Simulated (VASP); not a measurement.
A run of VASP 6.6.1 is set up as follows.

Contents of INCAR:

```
PREC = Accurate
ENCUT = 520
EDIFF = 1E-6
ISMEAR = -1
SIGMA = 0.15
LREAL = False
LASPH = True
NELM = 80
ALGO = Normal
ISIF = 2
LWAVE = False
LCHARG = False
IBRION = 2
NSW = 80
EDIFFG = -0.03
KPAR = 4
```

The input KPOINTS:

```
Automatic mesh
0
Gamma
  3 2 4
```

Contents of POSCAR:

```
LiTi12
1.0
    5.9000000000      0.0000000000      0.0000000000
   -4.4250000000      7.6643250000      0.0000000000
    0.0000000000      0.0000000000      4.6846000000
Ti Li
12 1
Direct
    0.0000000000      0.0000000000      0.0000000000
    0.1666666600      0.2222222200      0.5000000000
   -0.0000000100      0.3333333300      0.0000000000
    0.1666666600      0.5555555400      0.5000000000
   -0.0000000100      0.6666666500      0.0000000000
    0.1666666500      0.8888888700      0.5000000000
    0.5000000000      0.0000000000      0.0000000000
    0.6666666600      0.2222222200      0.5000000000
    0.4999999900      0.3333333300      0.0000000000
    0.6666666600      0.5555555400      0.5000000000
    0.4999999900      0.6666666500      0.0000000000
    0.6666666500      0.8888888700      0.5000000000
    0.1603536100      0.5564155600      1.1161545200
```

Potentials or basis: VASP PAW LDA potentials, release 64 (Ti_sv, Li_sv).

Command:

```bash
$ cat potpaw_LDA.64/Ti_sv/POTCAR potpaw_LDA.64/Li_sv/POTCAR > POTCAR
$ mpirun -np 4 vasp_std > vasp.out
```

(1) Estimate the energy gained by relaxing.

(2) Estimate the band gap on the k mesh.

Results:

(1) 386.8 meV/atom.

(2) zero (an odd number of electrons rules out a gap without spin polarisation).

Caveat: the k points lie up to 0.41 Å⁻¹ apart, too coarse for converged energies and pressures of a metal.

Run time: the LDA relaxation behind this (13 atoms in its input) took 35 min of wall time on 4 MPI ranks of Intel Xeon 6975P-C (Granite Rapids). The host was shared, so the time is rough.
